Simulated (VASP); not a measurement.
Here is a VASP 6.6.1 calculation.

Contents of INCAR:

```
PREC     = Accurate       # precision mode
ENCUT    = 520            # plane-wave cutoff, eV
EDIFF    = 1E-6           # SCF threshold, eV
ISMEAR   = -1             # smearing method
SIGMA    = 0.05           # smearing width, eV
LREAL    = F              # projectors in reciprocal space
LASPH    = T              # aspherical terms in the spheres
NELM     = 150            # most SCF steps
ALGO     = Normal         # electronic algorithm
ISIF     = 2              # what is computed and relaxed
LWAVE    = F              # write WAVECAR
LCHARG   = F              # write CHGCAR
ISPIN    = 2              # spin polarisation
MAGMOM   = 1 0            # initial moments
LORBIT   = 11             # projections on sites
LMAXMIX  = 4              # l up to which the mixer works
GGA      = PS             # functional
NBANDS   = 18             # bands
```

File KPOINTS:

```
regular mesh
0
Gamma
  10 10 9
```

The input POSCAR:

```
AlNi
1.0
    1.9256822388     -1.9400810963      0.0000000000
    1.9256822388      1.9400810963      0.0000000000
    0.0000000000      0.0000000000      3.0786278706
Ni Al
1 1
Direct
    0.5000000000      0.5000000000      0.5000000000
    0.0000000000      0.0000000000      0.0000000000
```

Potentials or basis: VASP PAW PBE potentials, release 64 (Ni, Al).

Run with:

```sh
$ cat potpaw_PBE.64/Ni/POTCAR potpaw_PBE.64/Al/POTCAR > POTCAR
$ mpirun -np 1 vasp_std > vasp.out
```

Q: Predict the pressure.

A: 4.3 GPa.

Q: What does it give for the net moment?

A: 0.00 μB per cell.

Stress tensor (GPa, compression positive):
```
 7.77  0.00  0.00
 0.00  6.00  0.00
 0.00  0.00 -0.80
```

Caveat: the stress differs along the axes, from -1 to 8 GPa; the moments typed at the start vanished in this run; the PAW data sets were made with another functional, which shifts forces and pressure a little.

Cost: a run of the PBEsol single point behind this (2 atoms in its input) took 55 s on one MPI rank of Intel Xeon Platinum 8488C (Sapphire Rapids). The host was shared with other jobs, which can slow a run.
